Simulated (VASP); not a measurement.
Sn, 4 atoms in the cell. Symmetry: C2/m, No. 12, monoclinic system. The conventional cell has a = 5.872 Å, b = 3.453 Å, c = 12.365 Å, α = 90.00°, β = 102.70°, γ = 90.00°. Within 4.7 Å of Sn (site symmetry m) lie 13 Sn at 3.41 to 4.68 Å. Within 4.7 Å of Sn (site symmetry m) lie 14 Sn at 3.41 to 4.68 Å.  This cell differs from its parent crystal: the distance across one plane changed.

| Property | Result |
| --- | --- |
| Program | VASP 6.6.1 |
| Task | single point |
| Functional | PBEsol |
| Potentials or basis | VASP PAW PBE potentials, release 64 (Sn_d) |
| Cutoff | 520 eV |
| k mesh | 16 × 16 × 4 |
| Occupations | gaussian, width 0.15 eV |
| Spin | no spin polarisation |
| Dipole correction | no |
| Further INCAR settings | ALGO = Fast; EDIFF = 1e-07; NBANDS = 36 |

Potentials or basis: VASP PAW PBE potentials, release 64 (Sn_d).

The run is started by

```bash
$ cat potpaw_PBE.64/Sn_d/POTCAR > POTCAR
$ mpirun -np 1 vasp_std > vasp.out
```

Hardware: 1 thread of Intel Xeon 8259CL (shared host).

Problem. Estimate the wall time of this run.

Solution. Run time: 45 min on 1 thread of Intel Xeon 8259CL (shared host), peak memory 0.9 GiB. Counts: scf iterations 15, k points 282.
